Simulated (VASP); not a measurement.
Wanted: the native input for a VASP 6.6.1 run.

| Quantity | Value |
| --- | --- |
| Task | relaxation of cell and atoms |
| Functional | PBE |
| Potentials or basis | VASP PAW PBE potentials, release 64 (Mg) |
| Cutoff | 600 eV |
| k mesh | 6 × 6 × 2 |
| Occupations | gaussian, width 0.1 eV |
| Spin | no spin polarisation |
| Dipole correction | no |
| Further INCAR settings | ALGO = Normal; EDIFF = 1e-07; IBRION = 2; EDIFFG = -0.0325; NSW = 90; ISIF = 3 |

The structure of Mg lies in POSCAR:

```
Mg
1.0
    3.0948326470      0.0000000000      0.0000000000
   -1.5474163235      2.6802036927      0.0000000000
    0.0000000000      0.0000000000     14.9980976599
Mg
1
Direct
    0.0000000000      0.0000000000      0.0000000000
```

This isn't the form of Mg at room conditions, which is hcp.

This cell differs from its parent crystal: atoms taken out.

The input as run:

INCAR

```
SYSTEM = Mg
ALGO = Normal
EDIFF = 1E-7
EDIFFG = -0.0325
ENCUT = 600
GGA = PE
GGA_COMPAT = .FALSE.
IBRION = 2
ISIF = 3
ISMEAR = 0
LASPH = .TRUE.
LCHARG = .FALSE.
LREAL = .FALSE.
LWAVE = .FALSE.
NELM = 120
NELMIN = 4
NSW = 90
PREC = Accurate
SIGMA = 0.1
```

KPOINTS

```
k-points
0
G
  6 6 2
  0 0 0
```

Potentials or basis: VASP PAW PBE potentials, release 64 (Mg).

Launch:

```bash
$ cat potpaw_PBE.64/Mg/POTCAR > POTCAR
$ mpirun -np 1 vasp_std > vasp.out
```

Results of the run:

```
Relaxed cell                          : a = 3.083 Å, b = 3.083 Å, c = 14.998 Å, α = 90.00°, β = 90.00°, γ = 120.00°
Space group after relaxing (to 0.1 Å) : P6/mmm (No. 191)
Energy gained by relaxing             : 0.3 meV/atom
Ionic steps                           : 2
Pressure after relaxing               : 0.0 GPa
Band gap on the k mesh                : zero (bands 1 and 2 overlap by 1.90 eV)
```

Caveat: the k points lie up to 0.39 Å⁻¹ apart in the final cell, too coarse for converged energies and pressures of a metal; the cell differs from its parent crystal (atoms taken out).

It took 20 s on 1 thread of AMD EPYC 7R13 Processor (Zen 3) (shared host), peak memory 0.25 GiB.
